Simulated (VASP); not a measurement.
# Si10H4F in VASP: a series of runs

Runs on Si10H4F. Level: PBE. Tasks: single point.

Everything below comes from runs of VASP 6.6.1. Logs are shortened: lines on timing, memory, paths and dates and some standing lists are left out, and cuts for length are marked.

### 1 The cell of the first run

The cell holds a slab with vacuum, 30 atoms: a = 7.679 Å, b = 7.679 Å, c = 19.256 Å, α = 90.00°, β = 90.00°, γ = 90.00°.

### 2 Single point, PBE

Contents of INCAR:

```
ALGO = Normal
EDIFF = 1E-6
ENCUT = 520
GGA = PE
GGA_COMPAT = False
ISIF = 2
ISMEAR = -1
LASPH = True
LCHARG = False
LREAL = False
LWAVE = False
NBANDS = 72
NELM = 120
NELMDL = -8
PREC = Accurate
SIGMA = 0.05
```

Contents of KPOINTS:

```
k-points
0
Gamma
  2 2 1
```

Contents of POSCAR:

```
Si10H4F
1.0
    7.6791800000      0.0000000000      0.0000000000
    0.0000000000      7.6791800000      0.0000000000
    0.0000000000      0.0000000000     19.2555000000
H Si F
8 20 2
Direct
    0.4093926695      0.0000000000      0.0519332139
    0.0906086327      0.0000000000      0.0519332139
    0.9093939718      0.0000000000      0.0519332139
    0.5906099349      0.0000000000      0.0519332139
    0.4093926695      0.5000013022      0.0519332139
    0.0906086327      0.5000013022      0.0519332139
    0.9093939718      0.5000013022      0.0519332139
    0.5906099349      0.5000013022      0.0519332139
    0.2500006511      0.0000000000      0.0968814105
    0.7500019533      0.0000000000      0.0968814105
    0.2500006511      0.5000013022      0.0968814105
    0.7500019533      0.5000013022      0.0968814105
    0.2610825635      0.2526962514      0.1569317857
    0.7256243505      0.2516023846      0.1543247384
    0.2502220289      0.7550285317      0.1651164602
    0.7323698624      0.7556015095      0.1654540261
   -0.0058860451      0.1767115760      0.2022798681
    0.5019937025      0.2978963900      0.2292955260
   -0.0094801789      0.7894072023      0.2347952533
    0.4698678765      0.7775960454      0.2323076524
    0.0362278264      0.0281931144      0.3139726312
    0.4948575239      0.0544068507      0.3064630885
    0.1138663243      0.4854815228      0.2366648490
    0.4863019229      0.5095335700      0.3085196437
    0.2604574968      0.0628712962      0.3989509491
    0.7727517782      0.1068082790      0.3653968996
    0.2549621184      0.3336684386      0.3245150736
    0.7513953313      0.4355022281      0.3625665394
    0.8742339677      0.5262931719      0.4321933993
    0.6845131902      0.6564112314      0.3113240373
```

Potentials or basis: VASP PAW PBE potentials, release 64 (H, Si, F).

Command:

```
$ cat potpaw_PBE.64/H/POTCAR potpaw_PBE.64/Si/POTCAR potpaw_PBE.64/F/POTCAR > POTCAR
$ mpirun -np 1 vasp_std > vasp.out
```

OUTCAR:

```text
EDIFF = 1E-6
   ENCUT = 520
   GGA = PE
   ISIF = 2
   ISMEAR = -1
   LASPH = True
   LREAL = False
   NELM = 120
   NELMDL = -8
   PREC = Accurate

 ion  position               nearest neighbor table
   1  0.409  0.000  0.052-   9 1.50
   2  0.091  0.000  0.052-   9 1.50
   3  0.909  0.000  0.052-  10 1.50
   4  0.591  0.000  0.052-  10 1.50
   5  0.409  0.500  0.052-  11 1.50
   6  0.091  0.500  0.052-  11 1.50
   7  0.909  0.500  0.052-  12 1.50
   8  0.591  0.500  0.052-  12 1.50
   9  0.250  0.000  0.097-   1 1.50   2 1.50  13 2.26  15 2.29  17 3.13
  10  0.750  0.000  0.097-   4 1.50   3 1.50  14 2.23  16 2.30  17 3.08
  11  0.250  0.500  0.097-   5 1.50   6 1.50  13 2.23  15 2.36  23 2.89
  12  0.750  0.500  0.097-   8 1.50   7 1.50  14 2.21  16 2.37
  13  0.261  0.253  0.157-  11 2.23   9 2.26  17 2.30  18 2.34  23 2.61
  14  0.726  0.252  0.154-  12 2.21  10 2.23  18 2.27  17 2.33
  15  0.250  0.755  0.165-  20 2.13   9 2.29  11 2.36  19 2.42  23 2.70
  16  0.732  0.756  0.165-  10 2.30  12 2.37  20 2.40  19 2.40
  17  0.994  0.177  0.202-  13 2.30  14 2.33  21 2.46  23 2.63  19 3.04  10 3.08   9 3.13
  18  0.502  0.298  0.229-  24 2.23  14 2.27  13 2.34  22 2.39  27 2.65
  19  0.991  0.789  0.235-  16 2.40  21 2.41  15 2.42  23 2.52  17 3.04
  20  0.470  0.778  0.232-  15 2.13  16 2.40  30 2.43  24 2.53  22 2.57
  21  0.036  0.028  0.314-  26 2.33  25 2.39  19 2.41  17 2.46  27 2.89
  22  0.495  0.054  0.306-  18 2.39  26 2.45  25 2.53  20 2.57  27 2.85
  23  0.114  0.485  0.237-  27 2.32  19 2.52  13 2.61  17 2.63  15 2.70  11 2.89
  24  0.486  0.510  0.309-  30 1.90  18 2.23  27 2.25  28 2.36  20 2.53
  25  0.260  0.063  0.399-  21 2.39  27 2.53  22 2.53
  26  0.773  0.107  0.365-  21 2.33  22 2.45  28 2.53
  27  0.255  0.334  0.325-  24 2.25  23 2.32  25 2.53  18 2.65  22 2.85  21 2.89
  28  0.751  0.436  0.363-  29 1.78  30 2.03  24 2.36  26 2.53
  29  0.874  0.526  0.432-  28 1.78
  30  0.685  0.656  0.311-  24 1.90  28 2.03  20 2.43

  LATTYP: Found a simple tetragonal cell.
 ALAT       =     7.6791800000
 C/A-ratio  =     2.5074942898

  Lattice vectors:

 A1 = (   7.6791800000,   0.0000000000,   0.0000000000)
 A2 = (   0.0000000000,   7.6791800000,   0.0000000000)
 A3 = (   0.0000000000,   0.0000000000,  19.2555000000)

Analysis of symmetry for initial positions (statically):
=====================================================================
 Subroutine PRICEL returns:
 Original cell was already a primitive cell.

 Routine SETGRP: Setting up the symmetry group for a
 simple tetragonal supercell.

 Subroutine GETGRP returns: Found  1 space group operations
 (whereof  1 operations were pure point group operations)
 out of a pool of 16 trial point group operations.

The static configuration has the point symmetry C_1 .

Analysis of symmetry for dynamics (positions and initial velocities):
=====================================================================
 Subroutine PRICEL returns:
 Original cell was already a primitive cell.

 Routine SETGRP: Setting up the symmetry group for a
 simple tetragonal supercell.

 Subroutine GETGRP returns: Found  1 space group operations
 (whereof  1 operations were pure point group operations)
 out of a pool of 16 trial point group operations.

The dynamic configuration has the point symmetry C_1 .

 Subroutine INISYM returns: Found  1 space group operations
 (whereof  1 operations are pure point group operations),
 and found     1 'primitive' translations

----------------------------------------------------------------------------------------

                                     Primitive cell

  volume of cell :    1135.4931

  direct lattice vectors                    reciprocal lattice vectors
     7.679180000  0.000000000  0.000000000     0.130222237  0.000000000  0.000000000
     0.000000000  7.679180000  0.000000000     0.000000000  0.130222237  0.000000000
     0.000000000  0.000000000 19.255500000     0.000000000  0.000000000  0.051933214

  length of vectors
     7.679180000  7.679180000 19.255500000     0.130222237  0.130222237  0.051933214

  position of ions in fractional coordinates (direct lattice)
     0.409392670  0.000000000  0.051933214
     0.090608633  0.000000000  0.051933214
     0.909393972  0.000000000  0.051933214
     0.590609935  0.000000000  0.051933214
     0.409392670  0.500001302  0.051933214
     0.090608633  0.500001302  0.051933214
[... 22 lines left out ...]
     0.874233968  0.526293172  0.432193399
     0.684513190  0.656411231  0.311324037

  ion indices of the primitive-cell ions
   primitive index   ion index
                 1           1
                 2           2
                 3           3
                 4           4
                 5           5
                 6           6
[... 22 lines left out ...]
                29          29
                30          30

----------------------------------------------------------------------------------------

 KPOINTS: k-points

Automatic generation of k-mesh.
 Grid dimensions read from file:
 generate k-points for:    2    2    1

 Generating k-lattice:

  Cartesian coordinates                     Fractional coordinates (reciprocal lattice)
     0.065111119  0.000000000  0.000000000     0.500000000  0.000000000  0.000000000
     0.000000000  0.065111119  0.000000000     0.000000000  0.500000000  0.000000000
     0.000000000  0.000000000  0.051933214     0.000000000  0.000000000  1.000000000

  Length of vectors
     0.065111119  0.065111119  0.051933214

  Shift w.r.t. Gamma in fractional coordinates (k-lattice)
     0.000000000  0.000000000  0.000000000

 Subroutine IBZKPT returns following result:
 ===========================================

 Found      4 irreducible k-points:

 Following reciprocal coordinates:
            Coordinates               Weight
  0.000000  0.000000  0.000000      1.000000
  0.500000  0.000000  0.000000      1.000000
  0.000000  0.500000  0.000000      1.000000
  0.500000  0.500000  0.000000      1.000000
   k-points           NKPTS =      4   k-points in BZ     NKDIM =      4   number of bands    NBANDS=     72
   number of dos      NEDOS =    301   number of ions     NIONS =     30
   total plane-waves  NPLWV = 518400
   dimension x,y,z NGX =    60 NGY =   60 NGZ =  144
   dimension x,y,z NGXF=   120 NGYF=  120 NGZF=  288
   ions per type =               8  20   2
   NGX,Y,Z   is equivalent  to a cutoff of  12.99, 12.99, 12.43 a.u.
   NGXF,Y,Z  is equivalent  to a cutoff of  25.98, 25.98, 24.87 a.u.
 SYSTEM =  unknown system
   PREC   = accura    normal or accurate (medium, high low for compatibility)
   ISTART =      0    job   : 0-new  1-cont  2-samecut
   ICHARG =      2    charge: 1-file 2-atom 10-const
   ISPIN  =      1    spin polarized calculation?
   LNONCOLLINEAR =      F non collinear calculations
   LSORBIT =      F    spin-orbit coupling
   LASPH  =      T    aspherical Exc in radial PAW
   ENCUT  =  520.0 eV  38.22 Ry    6.18 a.u.  14.28 14.28 35.80*2*pi/ulx,y,z
   NELM   =    120;   NELMIN=  2; NELMDL= -8     # of ELM steps
   EDIFF  = 0.1E-05   stopping-criterion for ELM
   LREAL  =      F    real-space projection
   EDIFFG = 0.1E-04   stopping-criterion for IOM
   NSW    =      0    number of steps for IOM
   IBRION =     -1    ionic relax: 0-MD 1-quasi-New 2-CG
   NFREE  =      0    steps in history (QN), initial steepest desc. (CG)
   ISIF   =      2    stress and relaxation
   ISYM   =      2    0-nonsym 1-usesym 2-fastsym
   POTIM  = 0.5000    time-step for ionic-motion
   TEBEG  =    0.0;   TEEND  =   0.0 temperature during run
   PSTRESS=    0.0 pullay stress
   NELECT =     102.0000    total number of electrons
   NUPDOWN=      -1.0000    fix difference up-down
   EMIN   =  10.00;   EMAX   =-10.00  energy-range for DOS
   EFERMI =   0.00;   METHOD = LEGACY
   ISMEAR =    -1;   SIGMA  =   0.05  broadening in eV -4-tet -1-fermi 0-gaus
   EFERMI_NEDOS =   21; number of points for ismear=-14 and -15
   IALGO  =     38    algorithm
   IMIX   =      4    mixing-type and parameters
     AMIX     =   0.40;   BMIX     =  1.00
     AMIX_MAG =   1.60;   BMIX_MAG =  1.00
  volume/ion in A,a.u.               =      37.85       255.42
  Fermi-wavevector in a.u.,A,eV,Ry     =   0.733185  1.385518  7.313945  0.537560
  Thomas-Fermi vector in A             =   1.825831
   LORBIT       =      0    0 simple, 1 ext, 2 COOP (PROOUT), +10 PAW based schemes
   GGA     = PE    functional components
   LHFCALC =     F    Hartree Fock is set to
   AEXX    =    0.0000 exact exchange contribution
   IVDW    =     0    specifies the selected vdW correction
   LEPSILON=     F    determine dielectric tensor
   LRPA    =     F    only Hartree local field effects (RPA)
 non-spin polarized calculation
  energy-cutoff  :      520.00
  volume of cell :     1135.49
 maximum number of plane-waves:     30548
 NGX is ok and might be reduce to    60

 number of electron     102.0000023 magnetization

 Free energy of the ion-electron system (eV)
  ---------------------------------------------------
  ext. energy  EPLUGINS =         0.00000000
  ---------------------------------------------------
  free energy    TOTEN  =      -132.38862018 eV

  energy without entropy =     -132.33352739  energy(sigma->0) =     -132.36107378

 E-fermi :  -0.7422     XC(G=0):  -4.4130

 val. band max:       -0.8027138499   @ k =   0.5000   0.0000   0.0000
 cond. band min:      -0.7228601330   @ k =   0.0000   0.5000   0.0000
 fundamental gap:      0.0798537169
 Fermi energy:        -0.7422018528

 k-point     1 :       0.0000    0.0000    0.0000
  band No.  band energies     occupation
      1     -26.0343      2.00000
      2     -24.8729      2.00000
      3     -13.0890      2.00000
      4     -11.8063      2.00000
      5     -11.2615      2.00000
      6     -10.9461      2.00000
[... 55 lines left out ...]
     62       1.5018      0.00000
     63       1.5411      0.00000

 k-point     2 :       0.5000    0.0000    0.0000
  band No.  band energies     occupation
      1     -26.0343      2.00000
      2     -24.8729      2.00000
      3     -12.8889      2.00000
      4     -12.1243      2.00000
      5     -11.4689      2.00000
      6     -10.7648      2.00000
[... 55 lines left out ...]
     62       1.7279      0.00000
     63       1.8959      0.00000

 k-point     3 :       0.0000    0.5000    0.0000
  band No.  band energies     occupation
      1     -26.0343      2.00000
      2     -24.8729      2.00000
      3     -12.8902      2.00000
      4     -12.0606      2.00000
      5     -11.5575      2.00000
      6     -10.9047      2.00000
[... 55 lines left out ...]
     62       1.7681      0.00000
     63       2.0296      0.00000

 k-point     4 :       0.5000    0.5000    0.0000
  band No.  band energies     occupation
      1     -26.0343      2.00000
      2     -24.8729      2.00000
      3     -12.7147      2.00000
      4     -11.8996      2.00000
      5     -11.7094      2.00000
      6     -11.2011      2.00000
[... 55 lines left out ...]
     62       1.9806      0.00000
     63       2.1949      0.00000
 [bands above 63 left out]

------------------------ aborting loop because EDIFF is reached ----------------------------------------

  FORCE on cell =-STRESS in cart. coord.  units (eV):
  Direction    XX          YY          ZZ          XY          YZ          ZX
  --------------------------------------------------------------------------------------
  -------------------------------------------------------------------------------------
  Total       22.4702899      7.0881302      7.9320123      0.7383326     -4.0391418     -0.2517984
  in kB       31.7055113     10.0013304     11.1920454      1.0417850     -5.6992170     -0.3552868
  external PRESSURE =      17.6329624 kB  Pullay stress =       0.0000000 kB

 VOLUME and BASIS-vectors are now :
 -----------------------------------------------------------------------------
  energy-cutoff  :      520.00
  volume of cell :     1135.49
      direct lattice vectors                 reciprocal lattice vectors
     7.679180000  0.000000000  0.000000000     0.130222237  0.000000000  0.000000000
     0.000000000  7.679180000  0.000000000     0.000000000  0.130222237  0.000000000
     0.000000000  0.000000000 19.255500000     0.000000000  0.000000000  0.051933214

 POSITION                                       TOTAL-FORCE (eV/Angst)
 -----------------------------------------------------------------------------------
      3.14380      0.00000      1.00000        -0.353968     -0.133486     -0.309290
      0.69580      0.00000      1.00000         0.574064      0.122804     -0.060898
      6.98340      0.00000      1.00000        -0.542095      0.061506      0.007990
      4.53540      0.00000      1.00000         0.421354     -0.198517     -0.381541
      3.14380      3.83960      1.00000        -0.463471      0.156333     -0.129378
      0.69580      3.83960      1.00000         0.564587      0.061598     -0.027772
[... 22 lines left out ...]
      6.71340      4.04150      8.32210        -1.674584     -0.802361     -2.181728
      5.25650      5.04070      5.99470         2.112092      0.459369      1.023468
 -----------------------------------------------------------------------------------
    total drift:                               -0.000448      0.000592     -0.001160

  FREE ENERGIE OF THE ION-ELECTRON SYSTEM (eV)
  ---------------------------------------------------
  free  energy   TOTEN  =      -132.3886201751 eV

  energy  without entropy=     -132.3335273935  energy(sigma->0) =     -132.36107378
```

Run time: 19 min. Hardware: 1 thread of Oxide Virtual Turin-like, shared host; peak memory 1.1 GiB.

What came out:

```yaml
Free_energy: -132.3886 eV
Largest_force: 2.890 eV/Å
Band_gap_on_the_k_mesh: zero (bands 51 and 52 overlap by 0.37 eV)
```

Forces in eV/Å, atoms in the order of the input:
```
H   -0.354 -0.133 -0.309
H    0.574  0.123 -0.061
H   -0.542  0.062  0.008
H    0.421 -0.199 -0.382
H   -0.463  0.156 -0.129
H    0.565  0.062 -0.028
H   -0.575  0.089 -0.022
H    0.502  0.130 -0.145
Si   0.357 -0.229 -1.022
Si  -0.595 -0.633 -1.249
Si  -0.132  1.032 -1.007
Si   0.151  1.208 -0.915
Si   0.296 -0.275  0.460
Si   0.777 -0.276  1.065
Si  -2.458  0.164 -1.314
Si   0.122 -0.087  0.623
Si  -0.256  0.480  1.516
Si  -0.130 -1.487 -0.048
Si   0.430 -0.626 -0.120
Si   1.938  0.225  2.132
Si  -0.463 -0.525 -0.615
Si  -0.017 -0.892 -0.054
Si  -1.090 -0.177  0.526
Si  -0.010  2.349  0.184
Si   0.360  0.898 -1.177
Si  -0.350  0.936 -0.124
Si  -0.793 -1.282  1.367
Si   1.298 -0.750  1.999
F   -1.675 -0.802 -2.182
F    2.112  0.459  1.023
```

Caveat: the k points lie up to 0.41 Å⁻¹ apart; there is no dipole correction, which matters where the two faces differ.

### 3 Single point, PBE

Contents of INCAR:

```
SYSTEM = Si10H4F
ALGO = Normal
EDIFF = 1E-6
ENCUT = 520
GGA = PE
GGA_COMPAT = .FALSE.
ISIF = 2
ISMEAR = -1
LASPH = .TRUE.
LCHARG = .FALSE.
LREAL = .FALSE.
LWAVE = .FALSE.
NBANDS = 72
NELM = 120
NELMDL = -8
PREC = Accurate
SIGMA = 0.05
```

Contents of KPOINTS:

```
k-points
0
G
  2 2 1
  0 0 0
```

Contents of POSCAR:

```
Si10H4F
1.0
    7.6791800000      0.0000000000      0.0000000000
    0.0000000000      7.6791800000      0.0000000000
    0.0000000000      0.0000000000     19.2555000000
H Si F
8 20 2
Direct
    0.4093926695      0.0000000000      0.0519332139
    0.0906086327      0.0000000000      0.0519332139
    0.9093939718      0.0000000000      0.0519332139
    0.5906099349      0.0000000000      0.0519332139
    0.4093926695      0.5000013022      0.0519332139
    0.0906086327      0.5000013022      0.0519332139
    0.9093939718      0.5000013022      0.0519332139
    0.5906099349      0.5000013022      0.0519332139
    0.2500006511      0.0000000000      0.0968814105
    0.7500019533      0.0000000000      0.0968814105
    0.2500006511      0.5000013022      0.0968814105
    0.7500019533      0.5000013022      0.0968814105
    0.2931823450      0.2688438088      0.1718833580
    0.7686758222      0.2496750955      0.1695307834
    0.2257402483      0.7628679104      0.1700916621
    0.7127193268      0.7521375980      0.1582924359
    0.0269690253      0.1663589081      0.2419983901
    0.5349269063      0.2891715001      0.2430162811
   -0.0284926255      0.8254527176      0.2330451040
    0.4989985910      0.7611880435      0.2528576251
   -0.0173456020     -0.0552532953      0.3608527434
    0.4994413466      0.0243906250      0.3148814624
    0.1130068575      0.4684744986      0.2582171328
    0.4273372938      0.5012384135      0.3222663655
    0.2677759865     -0.0311100925      0.4042481369
    0.7604327545      0.1714505976      0.3339305653
    0.1913876221      0.2457293617      0.3552231830
    0.7533095982      0.4800252110      0.3759860819
    0.6247151389      0.4363356504      0.4338241022
    1.1393143539      0.3116218138      0.4507543299
```

Potentials or basis: VASP PAW PBE potentials, release 64 (H, Si, F).

Command:

```
$ cat potpaw_PBE.64/H/POTCAR potpaw_PBE.64/Si/POTCAR potpaw_PBE.64/F/POTCAR > POTCAR
$ mpirun -np 1 vasp_std > vasp.out
```

It took 24 min on 1 thread of Oxide Virtual Turin-like, shared host; peak memory 1.1 GiB.

It converged, with:

```yaml
Free_energy: -132.2450 eV
Largest_force: 4.926 eV/Å
Band_gap_on_the_k_mesh: 0.17 eV (least direct gap 0.18 eV)
```

Forces in eV/Å, atoms in the order of the input:
```
H   -0.520 -0.056 -0.076
H    0.545  0.242 -0.053
H   -0.498 -0.068  0.046
H    0.605  0.330 -0.259
H   -0.507  0.219 -0.115
H    0.520 -0.184 -0.012
H   -0.554  0.166 -0.068
H    0.460 -0.326 -0.042
Si   0.084  0.824  0.360
Si  -0.551  0.683 -0.419
Si  -0.099  0.983  0.288
Si   0.409 -0.473 -0.091
Si  -0.801 -0.896 -0.337
Si   0.367 -0.177 -0.096
Si   1.343 -0.551  0.709
Si   0.654  0.107  2.202
Si  -1.145 -0.533 -0.231
Si  -0.691 -0.573  0.111
Si  -0.121  0.096  0.123
Si  -0.921 -0.405 -1.411
Si  -0.391 -0.060 -1.605
Si  -0.327 -0.035 -0.262
Si   0.691 -0.187  0.523
Si  -0.255  0.555 -0.976
Si   0.637  0.582 -0.190
Si   1.050 -0.747  0.458
Si  -0.105  0.863  2.991
Si   2.020  0.506 -3.413
F   -1.945 -0.818  4.451
F    0.047 -0.069 -2.605
```

Levels at points of the mesh, in eV from the valence-band top:
| k point | band 48 | band 49 | band 50 | band 51 | band 52 | band 53 | band 54 | band 55 |
| --- | --- | --- | --- | --- | --- | --- | --- | --- |
| (0.00, 0.00, 0.00) | -0.73 | -0.52 | -0.34 | -0.13 | 0.26 | 0.68 | 0.74 | 0.91 |
| (0.50, 0.00, 0.00) | -0.81 | -0.53 | -0.37 | 0.00 | 0.18 | 0.60 | 0.76 | 0.97 |
| (0.00, 0.50, 0.00) | -0.79 | -0.58 | -0.43 | -0.32 | 0.17 | 0.59 | 0.79 | 0.86 |
| (0.50, 0.50, 0.00) | -0.93 | -0.54 | -0.36 | -0.27 | 0.19 | 0.73 | 0.98 | 1.47 |

Caveat: there is no dipole correction, which matters where the two faces differ.

(Part 1 of 2 ends here.)

The gap in the log of VASP goes by the Fermi energy; the results here count the filled bands.